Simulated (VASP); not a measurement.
# BeZn3Te4 (I-42m) in VASP: notebook

The runs below take BeZn3Te4 through single point, with PBE.

All numbers are computed with VASP 6.6.1; they aren't measurements. Logs are shortened: lines on timing, memory, paths and dates and some standing lists are left out, and cuts for length are marked.

**1. The cell of the first run**

Symmetry: I-42m, No. 121, tetragonal system. Conventional cell: a = 6.038 Å, b = 6.038 Å, c = 12.087 Å, α = 90.00°, β = 90.00°, γ = 90.00°. Be (site symmetry -42m) has 4 Te at 2.47 Å within 3.3 Å. Within 3.5 Å of Zn (site symmetry -4) lie 4 Te at 2.66 Å. Zn (site symmetry -42m) has 4 Te at 2.68 Å within 3.5 Å. Within 3.3 Å of Te (site symmetry m) lie 1 Be at 2.47 Å and 3 Zn at 2.66 to 2.68 Å.

**2. Single point, PBE**

File INCAR:

```
PREC = Accurate
ENCUT = 520
EDIFF = 1E-7
ISMEAR = 0
SIGMA = 0.2
LREAL = F
LASPH = T
NELM = 100
ALGO = Normal
ISIF = 2
LWAVE = F
LCHARG = F
GGA = PE
NBANDS = 41
```

File KPOINTS:

```
Automatic mesh
0
Gamma
  4 4 4
```

File POSCAR:

```
BeZn3Te4
1.0
   -3.0187790209      3.0187790209      6.0434253304
    3.0187790209     -3.0187790209      6.0434253304
    3.0187790209      3.0187790209     -6.0434253304
Be Zn Te
1 3 4
Direct
    0.0000000000      0.0000000000      0.0000000000
    0.2500000000      0.7500000000      0.5000000000
    0.7500000000      0.2500000000      0.5000000000
    0.5000000000      0.5000000000      0.0000000000
    0.6457973944      0.6457973944      0.5299744620
    0.1158229324      0.1158229324      0.4700255380
    0.8841770676      0.3542026056      0.0000000000
    0.3542026056      0.8841770676      0.0000000000
```

Potentials or basis: VASP PAW PBE potentials, release 64 (Be, Zn, Te).

Launch:

```
> cat potpaw_PBE.64/Be/POTCAR potpaw_PBE.64/Zn/POTCAR potpaw_PBE.64/Te/POTCAR > POTCAR
> mpirun -np 1 vasp_std > vasp.out
```

OUTCAR:

```text
PREC = Accurate
   ENCUT = 520
   EDIFF = 1E-7
   ISMEAR = 0
   LREAL = F
   LASPH = T
   NELM = 100
   ISIF = 2
   GGA = PE

 ion  position               nearest neighbor table
   1  0.000  0.000  0.000-   5 2.47   6 2.47   7 2.47   8 2.47
   2  0.250  0.750  0.500-   5 2.66   6 2.66   8 2.66   7 2.66
   3  0.750  0.250  0.500-   5 2.66   6 2.66   7 2.66   8 2.66
   4  0.500  0.500  0.000-   5 2.68   7 2.68   8 2.68   6 2.68
   5  0.646  0.646  0.530-   1 2.47   2 2.66   3 2.66   4 2.68
   6  0.116  0.116  0.470-   1 2.47   2 2.66   3 2.66   4 2.68
   7  0.884  0.354  0.000-   1 2.47   2 2.66   3 2.66   4 2.68
   8  0.354  0.884  0.000-   1 2.47   3 2.66   2 2.66   4 2.68

  LATTYP: Found a body centered tetragonal cell.
 ALAT       =     6.0375580418
 C/A-ratio  =     2.0019435966

  Lattice vectors:

 A1 = (  -3.0187790209,   3.0187790209,   6.0434253304)
 A2 = (   3.0187790209,  -3.0187790209,   6.0434253304)
 A3 = (   3.0187790209,   3.0187790209,  -6.0434253304)

Analysis of symmetry for initial positions (statically):
=====================================================================
 Subroutine PRICEL returns:
 Original cell was already a primitive cell.

 Routine SETGRP: Setting up the symmetry group for a
 body centered tetragonal supercell.

 Subroutine GETGRP returns: Found  8 space group operations
 (whereof  8 operations were pure point group operations)
 out of a pool of 16 trial point group operations.

The static configuration has the point symmetry D_2d.

Analysis of symmetry for dynamics (positions and initial velocities):
=====================================================================
 Subroutine PRICEL returns:
 Original cell was already a primitive cell.

 Routine SETGRP: Setting up the symmetry group for a
 body centered tetragonal supercell.

 Subroutine GETGRP returns: Found  8 space group operations
 (whereof  8 operations were pure point group operations)
 out of a pool of 16 trial point group operations.

The dynamic configuration has the point symmetry D_2d.

 Subroutine INISYM returns: Found  8 space group operations
 (whereof  8 operations are pure point group operations),
 and found     1 'primitive' translations

----------------------------------------------------------------------------------------

                                     Primitive cell

  volume of cell :     220.2956

  direct lattice vectors                    reciprocal lattice vectors
    -3.018779021  3.018779021  6.043425330     0.000000000  0.165629878  0.082734538
     3.018779021 -3.018779021  6.043425330     0.165629878  0.000000000  0.082734538
     3.018779021  3.018779021 -6.043425330     0.165629878  0.165629878  0.000000000

  length of vectors
     7.399259644  7.399259644  7.399259644     0.185143890  0.185143890  0.234236019

  position of ions in fractional coordinates (direct lattice)
     0.000000000  0.000000000  0.000000000
     0.250000000  0.750000000  0.500000000
     0.750000000  0.250000000  0.500000000
     0.500000000  0.500000000  0.000000000
     0.645797394  0.645797394  0.529974462
     0.115822932  0.115822932  0.470025538
     0.884177068  0.354202606  0.000000000
     0.354202606  0.884177068  0.000000000

  ion indices of the primitive-cell ions
   primitive index   ion index
                 1           1
                 2           2
                 3           3
                 4           4
                 5           5
                 6           6
                 7           7
                 8           8

----------------------------------------------------------------------------------------

 KPOINTS: Automatic mesh

Automatic generation of k-mesh.
 Grid dimensions read from file:
 generate k-points for:    4    4    4

 Generating k-lattice:

  Cartesian coordinates                     Fractional coordinates (reciprocal lattice)
     0.000000000  0.041407469  0.020683634     0.250000000  0.000000000  0.000000000
     0.041407469  0.000000000  0.020683634     0.000000000  0.250000000  0.000000000
     0.041407469  0.041407469  0.000000000     0.000000000  0.000000000  0.250000000

  Length of vectors
     0.046285973  0.046285973  0.058559005

  Shift w.r.t. Gamma in fractional coordinates (k-lattice)
     0.000000000  0.000000000  0.000000000

 Subroutine IBZKPT returns following result:
 ===========================================

 Found     13 irreducible k-points:

 Following reciprocal coordinates:
            Coordinates               Weight
  0.000000  0.000000  0.000000      1.000000
  0.250000  0.000000  0.000000      8.000000
  0.500000  0.000000  0.000000      4.000000
  0.250000  0.250000  0.000000      8.000000
  0.500000  0.250000 -0.000000     16.000000
 -0.250000  0.250000  0.000000      4.000000
  0.500000  0.500000  0.000000      2.000000
  0.250000  0.250000  0.250000      2.000000
 -0.250000  0.250000  0.250000      4.000000
  0.500000  0.500000  0.250000      4.000000
 -0.250000  0.500000  0.250000      8.000000
 -0.250000 -0.250000  0.250000      2.000000
  0.500000  0.500000  0.500000      1.000000
   k-points           NKPTS =     13   k-points in BZ     NKDIM =     13   number of bands    NBANDS=     41
   number of dos      NEDOS =    301   number of ions     NIONS =      8
   total plane-waves  NPLWV = 175616
   dimension x,y,z NGX =    56 NGY =   56 NGZ =   56
   dimension x,y,z NGXF=   112 NGYF=  112 NGZF=  112
   ions per type =               1   3   4
   NGX,Y,Z   is equivalent  to a cutoff of  12.58, 12.58, 12.58 a.u.
   NGXF,Y,Z  is equivalent  to a cutoff of  25.16, 25.16, 25.16 a.u.
 SYSTEM =  unknown system
   PREC   = accura    normal or accurate (medium, high low for compatibility)
   ISTART =      0    job   : 0-new  1-cont  2-samecut
   ICHARG =      2    charge: 1-file 2-atom 10-const
   ISPIN  =      1    spin polarized calculation?
   LNONCOLLINEAR =      F non collinear calculations
   LSORBIT =      F    spin-orbit coupling
   LASPH  =      T    aspherical Exc in radial PAW
   ENCUT  =  520.0 eV  38.22 Ry    6.18 a.u.  13.76 13.76 13.76*2*pi/ulx,y,z
   NELM   =    100;   NELMIN=  2; NELMDL= -5     # of ELM steps
   EDIFF  = 0.1E-06   stopping-criterion for ELM
   LREAL  =      F    real-space projection
   EDIFFG = 0.1E-05   stopping-criterion for IOM
   NSW    =      0    number of steps for IOM
   IBRION =     -1    ionic relax: 0-MD 1-quasi-New 2-CG
   NFREE  =      0    steps in history (QN), initial steepest desc. (CG)
   ISIF   =      2    stress and relaxation
   ISYM   =      2    0-nonsym 1-usesym 2-fastsym
   POTIM  = 0.5000    time-step for ionic-motion
   TEBEG  =    0.0;   TEEND  =   0.0 temperature during run
   PSTRESS=    0.0 pullay stress
   NELECT =      62.0000    total number of electrons
   NUPDOWN=      -1.0000    fix difference up-down
   EMIN   =  10.00;   EMAX   =-10.00  energy-range for DOS
   EFERMI =   0.00;   METHOD = LEGACY
   ISMEAR =     0;   SIGMA  =   0.20  broadening in eV -4-tet -1-fermi 0-gaus
   EFERMI_NEDOS =   21; number of points for ismear=-14 and -15
   IALGO  =     38    algorithm
   IMIX   =      4    mixing-type and parameters
     AMIX     =   0.40;   BMIX     =  1.00
     AMIX_MAG =   1.60;   BMIX_MAG =  1.00
  volume/ion in A,a.u.               =      27.54       185.83
  Fermi-wavevector in a.u.,A,eV,Ry     =   1.072845  2.027382 15.660243  1.150995
  Thomas-Fermi vector in A             =   2.208627
   LORBIT       =      0    0 simple, 1 ext, 2 COOP (PROOUT), +10 PAW based schemes
   GGA     = PE    functional components
   LHFCALC =     F    Hartree Fock is set to
   AEXX    =    0.0000 exact exchange contribution
   IVDW    =     0    specifies the selected vdW correction
   LEPSILON=     F    determine dielectric tensor
   LRPA    =     F    only Hartree local field effects (RPA)
 non-spin polarized calculation
 Gauss-broadening in eV      SIGMA  =   0.20
  energy-cutoff  :      520.00
  volume of cell :      220.30
 maximum number of plane-waves:      5998
   NGX = 27   NGY = 27   NGZ = 27

 number of electron      61.9999964 magnetization

 Free energy of the ion-electron system (eV)
  ---------------------------------------------------
  ext. energy  EPLUGINS =         0.00000000
  ---------------------------------------------------
  free energy    TOTEN  =       -23.11753087 eV

  energy without entropy =      -23.11753087  energy(sigma->0) =      -23.11753087

 E-fermi :   4.1794     XC(G=0):  -8.8752

 val. band max:        3.3606645610   @ k =   0.0000   0.0000   0.0000
 cond. band min:       4.9813184141   @ k =   0.0000   0.0000   0.0000
 fundamental gap:      1.6206538530
 Fermi energy:         4.1794145065

 k-point     1 :       0.0000    0.0000    0.0000
  band No.  band energies     occupation
      1      -8.3781      2.00000
      2      -7.1237      2.00000
      3      -7.1006      2.00000
      4      -7.1006      2.00000
      5      -3.4392      2.00000
      6      -3.4214      2.00000
[... 33 lines left out ...]
     40       8.3228      0.00000
     41       8.5934      0.00000

 k-point     2 :       0.2500    0.0000    0.0000
  band No.  band energies     occupation
      1      -8.1968      2.00000
      2      -7.2642      2.00000
      3      -7.1763      2.00000
      4      -7.1550      2.00000
      5      -3.4300      2.00000
      6      -3.4281      2.00000
[... 33 lines left out ...]
     40       8.5140      0.00000
     41       8.7113      0.00000

 k-point     3 :       0.5000    0.0000    0.0000
  band No.  band energies     occupation
      1      -7.7999      2.00000
      2      -7.6606      2.00000
      3      -7.2257      2.00000
      4      -7.2012      2.00000
      5      -3.4199      2.00000
      6      -3.4075      2.00000
[... 391 lines left out ...]
      2      -7.3513      2.00000
      3      -7.1044      2.00000
      4      -7.1044      2.00000
      5      -3.4332      2.00000
      6      -3.4108      2.00000
[... 33 lines left out ...]
     40       8.2886      0.00000
     41       8.2886      0.00000

 k-point    13 :       0.5000    0.5000    0.5000
  band No.  band energies     occupation
      1      -7.9040      2.00000
      2      -7.7573      2.00000
      3      -7.1081      2.00000
      4      -7.1081      2.00000
      5      -3.4366      2.00000
      6      -3.4029      2.00000
[... 33 lines left out ...]
     40       9.6370      0.00000
     41       9.6370      0.00000

------------------------ aborting loop because EDIFF is reached ----------------------------------------

  FORCE on cell =-STRESS in cart. coord.  units (eV):
  Direction    XX          YY          ZZ          XY          YZ          ZX
  --------------------------------------------------------------------------------------
  -------------------------------------------------------------------------------------
  Total        0.4122171      0.4122171      0.2508745      0.0000000      0.0000000      0.0000000
  in kB        2.9979939      2.9979939      1.8245731      0.0000000      0.0000000      0.0000000
  external PRESSURE =       2.6068536 kB  Pullay stress =       0.0000000 kB

 VOLUME and BASIS-vectors are now :
 -----------------------------------------------------------------------------
  energy-cutoff  :      520.00
  volume of cell :      220.30
      direct lattice vectors                 reciprocal lattice vectors
    -3.018779021  3.018779021  6.043425330     0.000000000  0.165629878  0.082734538
     3.018779021 -3.018779021  6.043425330     0.165629878  0.000000000  0.082734538
     3.018779021  3.018779021 -6.043425330     0.165629878  0.165629878  0.000000000

 POSITION                                       TOTAL-FORCE (eV/Angst)
 -----------------------------------------------------------------------------------
      0.00000      0.00000      0.00000        -0.000000     -0.000000     -0.000000
      3.01878      0.00000      3.02171        -0.000000     -0.000000     -0.000000
      0.00000      3.01878      3.02171        -0.000000     -0.000000     -0.000000
      0.00000      0.00000      6.04343        -0.000000     -0.000000     -0.000000
      1.59988      1.59988      4.60280        -0.009700     -0.009700      0.007814
      1.41890      1.41890     -1.44063         0.009700      0.009700      0.007814
     -1.59988      1.59988      7.48406         0.009700     -0.009700     -0.007814
      1.59988     -1.59988      7.48406        -0.009700      0.009700     -0.007814
 -----------------------------------------------------------------------------------
    total drift:                                0.000017      0.000017      0.000018

  FREE ENERGIE OF THE ION-ELECTRON SYSTEM (eV)
  ---------------------------------------------------
  free  energy   TOTEN  =       -23.1175308703 eV

  energy  without entropy=      -23.1175308699  energy(sigma->0) =      -23.11753087
```

Wall time 2.8 min (1 thread of AMD EPYC 7R13 (Zen 3), shared host); peak memory 0.45 GiB.

Results:

| Property | Result |
| --- | --- |
| Free energy | -23.1175 eV |
| Pressure | 0.3 GPa |
| Largest force | 0.016 eV/Å |
| Band gap on the k mesh | 1.62 eV |

Forces in eV/Å, atoms in the order of the input:
```
Be   0.000  0.000  0.000
Zn   0.000  0.000  0.000
Zn   0.000  0.000  0.000
Zn   0.000  0.000  0.000
Te  -0.010 -0.010  0.008
Te   0.010  0.010  0.008
Te   0.010 -0.010 -0.008
Te  -0.010  0.010 -0.008
```

Stress tensor (GPa, compression positive):
```
0.30 0.00 0.00
0.00 0.30 0.00
0.00 0.00 0.18
```

Caveat: spin-orbit coupling is left out, which moves the levels of the heavy elements.

[end of part 1 of 2]
